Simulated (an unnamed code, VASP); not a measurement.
Two plane-wave programs on MgZn3O4

File INCAR:

```
ALGO = Normal ; EDIFF = 1E-6
ENCUT = 520 ; GGA = PE
ISIF = 2 ; ISMEAR = 0
LASPH = T ; LCHARG = T
LELF = T ; LREAL = F
LVHAR = T ; LWAVE = F
NBANDS = 41 ; NELM = 80
PREC = Accurate ; SIGMA = 0.1
```

Contents of KPOINTS:

```
k-points
0
Gamma
  4 4 4
```

The input POSCAR:

```
MgZn3O4
1.0
    4.5982569100      0.0000000000      0.0000000000
    0.0000000000      4.5982569100      0.0000000000
    0.0000000000      0.0000000000      4.5982569100
Mg Zn O
1 3 4
Direct
    0.0000000000      0.0000000000      0.0000000000
    0.5000000000      0.0000000000      0.5000000000
    0.5000000000      0.5000000000      0.0000000000
    0.0000000000      0.5000000000      0.5000000000
    0.0000000000      0.5000000000      0.0000000000
    0.5000000000      0.5000000000      0.5000000000
    0.0000000000      0.0000000000      0.5000000000
    0.5000000000      0.0000000000      0.0000000000
```

Input for the unnamed code:

```yaml
crystal:
  lattice:
    - [4.59825691, 0.0, 0.0]
    - [0.0, 4.59825691, 0.0]
    - [0.0, 0.0, 4.59825691]
  atoms:
    - { symbol: Mg, position: [0.0, 0.0, 0.0] }
    - { symbol: Zn, position: [0.5, 0.0, 0.5] }
    - { symbol: Zn, position: [0.5, 0.5, 0.0] }
    - { symbol: Zn, position: [0.0, 0.5, 0.5] }
    - { symbol: O, position: [0.0, 0.5, 0.0] }
    - { symbol: O, position: [0.5, 0.5, 0.5] }
    - { symbol: O, position: [0.0, 0.0, 0.5] }
    - { symbol: O, position: [0.5, 0.0, 0.0] }
basis:
  ecutwfc: 420
kpoints:
  mp_grid: { grid: [4, 4, 4] }
hamiltonian:
  xc: pbe
scf:
  occupations: { method: gaussian, width: 0.1 }
  lower_state_search: "off"
output:
  forces: true
  stress: true
  eigenvalues: true
```

Alike in both runs: task single point; functional PBE; k mesh 4 × 4 × 4; occupations gaussian, width 0.1 eV; no spin polarisation.

|  | VASP | unnamed code |
| --- | --- | --- |
| version | VASP 6.6.1 | unnamed code |
| potentials or method | VASP PAW PBE potentials, release 64 (Mg, Zn, O), cutoff 520 eV | scalar-relativistic, plane waves, PAW |
| valence electrons in the cell | 62 | 70 |

VASP gave:

```
gap on the k mesh at the Fermi level (eV) : 0.23
least direct gap on the mesh (eV)         : 0.92
pressure (GPa)                            : -20.1
```

Problem. Estimate the unnamed code's values.

Solution. gap on the k mesh at the Fermi level (eV): 0.25; least direct gap on the mesh (eV): 0.94; pressure (GPa): -20.2.

VASP's potentials hold 62 valence electrons a cell and the unnamed code's 70, so a difference there can come from the potentials and not from the codes.

Time and hardware:

- unnamed code: 1.6 s of wall time on 1 thread of an Intel Xeon 6975P-C (Granite Rapids), started by `dft run input.yaml --threads 1 --pin off --max-ram 2560MiB --backend cpu --events-out ev --progress --plain --runs-dir out`.

Each time is that of a single run on a host shared with other jobs, which can slow it. A run may also have computed things that aren't shown. The unnamed code was a development build. These times show the scale of the cost.
